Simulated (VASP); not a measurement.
# C (I4_1/amd) in VASP: notebook

C is run at these levels: r2SCAN; tasks: single point.

All numbers are computed with VASP 6.6.1; they aren't measurements. Logs are shortened: lines on timing, memory, paths and dates and some standing lists are left out, and cuts for length are marked.

**1. The cell of the first run**

It takes space group I4_1/amd (No. 141, tetragonal). Conventional cell: a = 2.481 Å, b = 2.481 Å, c = 3.685 Å, α = 90.00°, β = 90.00°, γ = 90.00°. C (site symmetry -4m2) has 4 C at 1.55 Å within 2.1 Å.

**2. Single point, r2SCAN**

Contents of POSCAR:

```
C
1.0
    0.0000000000      1.7546304530      1.8423619757
    1.7546304530      0.0000000000      1.8423619757
    1.7546304530      1.7546304530      0.0000000000
C
2
Direct
    0.5000000000      0.5000000000      0.5000000000
    0.7500000000      0.7500000000      0.7500000000
```

Contents of INCAR.step1:

```
SYSTEM = C
PREC = Accurate ; ENCUT = 1430
ISMEAR = 0 ; SIGMA = 0.05
LREAL = .False. ; LASPH = .True.
NELM = 120 ; NBANDS = 11
GGA = PE ; ALGO = Normal
EDIFF = 1E-5 ; LWAVE = .True.
LCHARG = .False. ; GGA_COMPAT = .False.
```

Contents of INCAR.step2:

```
SYSTEM = C
PREC = Accurate ; ENCUT = 1430
EDIFF = 1E-6 ; ISMEAR = 0
SIGMA = 0.05 ; LREAL = .False.
LASPH = .True. ; NELM = 120
ALGO = Normal ; ISIF = 2
LWAVE = .False. ; LCHARG = .False.
METAGGA = R2SCAN ; LMIXTAU = .True.
NBANDS = 11 ; ISTART = 1
GGA_COMPAT = .False.
```

Contents of KPOINTS:

```
Automatic mesh
0
Gamma
  12 12 12
  0 0 0
```

Potentials or basis: VASP PAW PBE potentials, release 64 (C_h).

Launch:

```bash
$ cat potpaw_PBE.64/C_h/POTCAR > POTCAR
$ cp INCAR.step1 INCAR
$ mpirun -np 1 vasp_std > vasp.out
$ cp INCAR.step2 INCAR
$ mpirun -np 1 vasp_std > vasp.out
```

OUTCAR:

```text
SYSTEM = C
   PREC = Accurate
   ENCUT = 1430
   EDIFF = 1E-6
   ISMEAR = 0
   LREAL = .False.
   LASPH = .True.
   NELM = 120
   ISIF = 2
   METAGGA = R2SCAN
   ISTART = 1

 ion  position               nearest neighbor table
   1  0.500  0.500  0.500-
   2  0.750  0.750  0.750-

  LATTYP: Found a body centered tetragonal cell.
 ALAT       =     2.4814221836
 C/A-ratio  =     1.4849242405

  Lattice vectors:

 A1 = (  -1.7546304530,   0.0000000000,   1.8423619757)
 A2 = (   1.7546304530,   0.0000000000,   1.8423619757)
 A3 = (   0.0000000000,   1.7546304530,  -1.8423619757)

Analysis of symmetry for initial positions (statically):
=====================================================================
 Subroutine PRICEL returns:
 Original cell was already a primitive cell.

 Routine SETGRP: Setting up the symmetry group for a
 body centered tetragonal supercell.

 Subroutine GETGRP returns: Found 16 space group operations
 (whereof  8 operations were pure point group operations)
 out of a pool of 16 trial point group operations.

The static configuration has the point symmetry D_2d.
 The point group associated with its full space group is D_4h.

Analysis of symmetry for dynamics (positions and initial velocities):
=====================================================================
 Subroutine PRICEL returns:
 Original cell was already a primitive cell.

 Routine SETGRP: Setting up the symmetry group for a
 body centered tetragonal supercell.

 Subroutine GETGRP returns: Found 16 space group operations
 (whereof  8 operations were pure point group operations)
 out of a pool of 16 trial point group operations.

The dynamic configuration has the point symmetry D_2d.
 The point group associated with its full space group is D_4h.

 Subroutine INISYM returns: Found 16 space group operations
 (whereof  8 operations are pure point group operations),
 and found     1 'primitive' translations

----------------------------------------------------------------------------------------

                                     Primitive cell

  volume of cell :      11.3443

  direct lattice vectors                    reciprocal lattice vectors
     0.000000000  1.754630453  1.842361976    -0.284960288  0.284960288  0.271390751
     1.754630453  0.000000000  1.842361976     0.284960288 -0.284960288  0.271390751
     1.754630453  1.754630453  0.000000000     0.284960288  0.284960288 -0.271390751

  length of vectors
     2.544214157  2.544214157  2.481422184     0.485857666  0.485857666  0.485857666

  position of ions in fractional coordinates (direct lattice)
     0.500000000  0.500000000  0.500000000
     0.750000000  0.750000000  0.750000000

  ion indices of the primitive-cell ions
   primitive index   ion index
                 1           1
                 2           2

----------------------------------------------------------------------------------------

 KPOINTS: Automatic mesh

Automatic generation of k-mesh.
 Grid dimensions read from file:
 generate k-points for:   12   12   12

 Generating k-lattice:

  Cartesian coordinates                     Fractional coordinates (reciprocal lattice)
    -0.023746691  0.023746691  0.022615896     0.083333333  0.000000000  0.000000000
     0.023746691 -0.023746691  0.022615896     0.000000000  0.083333333  0.000000000
     0.023746691  0.023746691 -0.022615896     0.000000000  0.000000000  0.083333333

  Length of vectors
     0.040488139  0.040488139  0.040488139

  Shift w.r.t. Gamma in fractional coordinates (k-lattice)
     0.000000000  0.000000000  0.000000000

 Subroutine IBZKPT returns following result:
 ===========================================

 Found    163 irreducible k-points:

 Following reciprocal coordinates:
            Coordinates               Weight
  0.000000  0.000000  0.000000      1.000000
  0.083333  0.000000  0.000000      8.000000
  0.166667 -0.000000  0.000000      8.000000
  0.250000 -0.000000  0.000000      8.000000
  0.333333  0.000000  0.000000      8.000000
  0.416667  0.000000  0.000000      8.000000
[... 16 lines left out ...]
  0.500000  0.166667  0.000000      8.000000
 -0.416667  0.166667  0.000000      8.000000
 [... further k-points ...]
   k-points           NKPTS =    163   k-points in BZ     NKDIM =    163   number of bands    NBANDS=     11
   number of dos      NEDOS =    301   number of ions     NIONS =      2
   total plane-waves  NPLWV =  32768
   dimension x,y,z NGX =    32 NGY =   32 NGZ =   32
   dimension x,y,z NGXF=    64 NGYF=   64 NGZF=   64
   ions per type =               2
   NGX,Y,Z   is equivalent  to a cutoff of  20.91, 20.91, 21.44 a.u.
   NGXF,Y,Z  is equivalent  to a cutoff of  41.82, 41.82, 42.88 a.u.
 SYSTEM =  C
   PREC   = accura    normal or accurate (medium, high low for compatibility)
   ISTART =      1    job   : 0-new  1-cont  2-samecut
   ICHARG =      0    charge: 1-file 2-atom 10-const
   ISPIN  =      1    spin polarized calculation?
   LNONCOLLINEAR =      F non collinear calculations
   LSORBIT =      F    spin-orbit coupling
   LASPH  =      T    aspherical Exc in radial PAW
   ENCUT  = 1430.0 eV 105.10 Ry   10.25 a.u.   7.84  7.84  7.65*2*pi/ulx,y,z
   NELM   =    120;   NELMIN=  2; NELMDL=  0     # of ELM steps
   EDIFF  = 0.1E-05   stopping-criterion for ELM
   LREAL  =      F    real-space projection
[... 7 lines left out ...]
   TEBEG  =    0.0;   TEEND  =   0.0 temperature during run
   PSTRESS=    0.0 pullay stress
   NELECT =       8.0000    total number of electrons
   NUPDOWN=      -1.0000    fix difference up-down
   EMIN   =  10.00;   EMAX   =-10.00  energy-range for DOS
   EFERMI =   0.00;   METHOD = LEGACY
   ISMEAR =     0;   SIGMA  =   0.05  broadening in eV -4-tet -1-fermi 0-gaus
   EFERMI_NEDOS =   21; number of points for ismear=-14 and -15
   IALGO  =     38    algorithm
   IMIX   =      4    mixing-type and parameters
     AMIX     =   0.40;   BMIX     =  1.00
     AMIX_MAG =   1.60;   BMIX_MAG =  1.00
  volume/ion in A,a.u.               =       5.67        38.28
  Fermi-wavevector in a.u.,A,eV,Ry     =   1.457178  2.753668 28.890189  2.123369
  Thomas-Fermi vector in A             =   2.574010
   LORBIT       =      0    0 simple, 1 ext, 2 COOP (PROOUT), +10 PAW based schemes
   METAGGA = R2SCAN    functional components
   LHFCALC =     F    Hartree Fock is set to
   AEXX    =    0.0000 exact exchange contribution
   IVDW    =     0    specifies the selected vdW correction
   LEPSILON=     F    determine dielectric tensor
   LRPA    =     F    only Hartree local field effects (RPA)
 non-spin polarized calculation
 Gauss-broadening in eV      SIGMA  =   0.05
  energy-cutoff  :     1430.00
  volume of cell :       11.34
 maximum number of plane-waves:      1428
   NGX = 15   NGY = 15   NGZ = 15

 number of electron       8.0000000 magnetization

 Free energy of the ion-electron system (eV)
  ---------------------------------------------------
  ext. energy  EPLUGINS =         0.00000000
  ---------------------------------------------------
  free energy    TOTEN  =       -19.66465208 eV

  energy without entropy =      -19.66465208  energy(sigma->0) =      -19.66465208

 E-fermi :  11.4869     XC(G=0): -14.2721

 val. band max:       11.1823719375   @ k =   0.0000   0.0000   0.0000
 cond. band min:      14.9092558242   @ k =   0.3333   0.0000   0.3333
 fundamental gap:      3.7268838867
 Fermi energy:        11.4868632911

 k-point     1 :       0.0000    0.0000    0.0000
  band No.  band energies     occupation
      1     -11.7572      2.00000
      2      10.3680      2.00000
      3      11.1824      2.00000
      4      11.1824      2.00000
      5      16.5963      0.00000
      6      16.5963      0.00000
      7      17.2481      0.00000
      8      24.7088      0.00000
      9      31.3381      0.00000
     10      36.6878      0.00000
     11      38.0766      0.00000

 k-point     2 :       0.0833    0.0000    0.0000
  band No.  band energies     occupation
      1     -11.5561      2.00000
      2       9.4744      2.00000
      3      10.4173      2.00000
      4      10.8528      2.00000
      5      17.0592      0.00000
      6      17.1236      0.00000
      7      17.9017      0.00000
      8      24.9149      0.00000
      9      31.6823      0.00000
     10      34.9466      0.00000
     11      37.2326      0.00000

 k-point     3 :       0.1667   -0.0000    0.0000
  band No.  band energies     occupation
      1     -10.9557      2.00000
      2       6.9049      2.00000
      3       9.5276      2.00000
      4      10.1500      2.00000
      5      17.9649      0.00000
      6      18.0815      0.00000
      7      19.0841      0.00000
      8      25.5120      0.00000
      9      32.3473      0.00000
     10      33.7337      0.00000
     11      35.3427      0.00000

 k-point     4 :       0.2500   -0.0000    0.0000
  band No.  band energies     occupation
      1      -9.9654      2.00000
      2       3.9307      2.00000
      3       8.6941      2.00000
      4       9.4392      2.00000
      5      18.5719      0.00000
      6      19.0866      0.00000
      7      19.9967      0.00000
      8      26.3484      0.00000
      9      32.5899      0.00000
     10      33.9629      0.00000
     11      34.6403      0.00000

 k-point     5 :       0.3333    0.0000    0.0000
  band No.  band energies     occupation
      1      -8.6102      2.00000
      2       1.0156      2.00000
      3       8.0329      2.00000
      4       8.8836      2.00000
      5      18.8219      0.00000
      6      19.7231      0.00000
      7      20.5220      0.00000
      8      27.1150      0.00000
      9      32.8720      0.00000
     10      35.2101      0.00000
     11      35.2525      0.00000
[... 211 lines left out ...]
 k-point    21 :       0.3333    0.1667    0.0000
  band No.  band energies     occupation
      1      -8.9858      2.00000
      2       3.3433      2.00000
      3       6.8087      2.00000
      4       7.2744      2.00000
      5      17.9006      0.00000
      6      21.9816      0.00000
      7      22.3847      0.00000
      8      23.7057      0.00000
      9      32.0386      0.00000
     10      33.5825      0.00000
     11      39.3977      0.00000

 k-point    22 :       0.4167    0.1667    0.0000
  band No.  band energies     occupation
      1      -7.5614      2.00000
      2       0.7233      2.00000
      3       5.8306      2.00000
      4       7.0865      2.00000
      5      18.5436      0.00000
      6      22.2054      0.00000
      7      22.6166      0.00000
      8      24.9258      0.00000
      9      32.9384      0.00000
     10      33.9402      0.00000
     11      39.6038      0.00000

 k-point    23 :       0.5000    0.1667    0.0000
  band No.  band energies     occupation
      1      -5.9335      2.00000
      2      -1.6133      2.00000
      3       5.0634      2.00000
      4       7.2116      2.00000
      5      18.9891      0.00000
      6      22.2392      0.00000
      7      22.3530      0.00000
      8      26.6581      0.00000
      9      32.0960      0.00000
     10      35.6569      0.00000
     11      38.7474      0.00000

 k-point    24 :      -0.4167    0.1667    0.0000
  band No.  band energies     occupation
      1      -5.3047      2.00000
      2      -2.3653      2.00000
      3       4.5907      2.00000
      4       7.6292      2.00000
      5      19.5054      0.00000
      6      21.7888      0.00000
      7      22.1451      0.00000
      8      27.4392      0.00000
      9      31.8090      0.00000
     10      36.2406      0.00000
     11      36.7374      0.00000

 [... further k-points ...]

------------------------ aborting loop because EDIFF is reached ----------------------------------------

  FORCE on cell =-STRESS in cart. coord.  units (eV):
  Direction    XX          YY          ZZ          XY          YZ          ZX
  --------------------------------------------------------------------------------------
  -------------------------------------------------------------------------------------
  Total        0.9844545      0.9844545     -2.5986609      0.0000000      0.0000000      0.0000000
  in kB      139.0368558    139.0368558   -367.0150863      0.0000000      0.0000000      0.0000000
  external PRESSURE =     -29.6471249 kB  Pullay stress =       0.0000000 kB

 VOLUME and BASIS-vectors are now :
 -----------------------------------------------------------------------------
  energy-cutoff  :     1430.00
  volume of cell :       11.34
      direct lattice vectors                 reciprocal lattice vectors
     0.000000000  1.754630453  1.842361976    -0.284960288  0.284960288  0.271390751
     1.754630453  0.000000000  1.842361976     0.284960288 -0.284960288  0.271390751
     1.754630453  1.754630453  0.000000000     0.284960288  0.284960288 -0.271390751

 POSITION                                       TOTAL-FORCE (eV/Angst)
 -----------------------------------------------------------------------------------
      1.75463      1.75463      1.84236        -0.000000     -0.000000      0.000000
      2.63195      2.63195      2.76354         0.000000      0.000000     -0.000000
 -----------------------------------------------------------------------------------
    total drift:                               -0.000000     -0.000000      0.000000

  FREE ENERGIE OF THE ION-ELECTRON SYSTEM (eV)
  ---------------------------------------------------
  free  energy   TOTEN  =       -19.6646520774 eV

  energy  without entropy=      -19.6646520774  energy(sigma->0) =      -19.66465208
```

It took 4.4 min on 1 thread of AMD EPYC 7R43 (Zen 3), shared host; peak memory 0.19 GiB.

What came out:

```yaml
Free_energy: -19.6647 eV
Pressure: -3.0 GPa
Band_gap_on_the_k_mesh: 3.73 eV (least direct gap 5.41 eV)
```

Levels at points of the mesh, in eV from the valence-band top:
| k point | band 1 | band 2 | band 3 | band 4 | band 5 | band 6 | band 7 | band 8 | band 9 |
| --- | --- | --- | --- | --- | --- | --- | --- | --- | --- |
| (0.00, 0.00, 0.00) | -22.94 | -0.81 | 0.00 | 0.00 | 5.41 | 5.41 | 6.07 | 13.53 | 20.16 |
| (0.50, 0.00, 0.00) | -16.99 | -14.29 | -3.71 | -2.76 | 7.67 | 8.85 | 9.64 | 16.48 | 22.86 |
| (0.50, 0.50, 0.00) | -14.34 | -14.34 | -6.40 | -6.40 | 5.56 | 5.56 | 17.43 | 17.43 | 23.82 |
| (0.50, 0.00, 0.50) | -13.57 | -13.57 | -7.14 | -7.14 | 4.37 | 4.37 | 17.60 | 17.60 | 24.46 |

Caveat: the stress differs along the axes, from -37 to 14 GPa; the PAW data sets were made with another functional, which shifts forces and pressure a little.

[end of part 1 of 2]
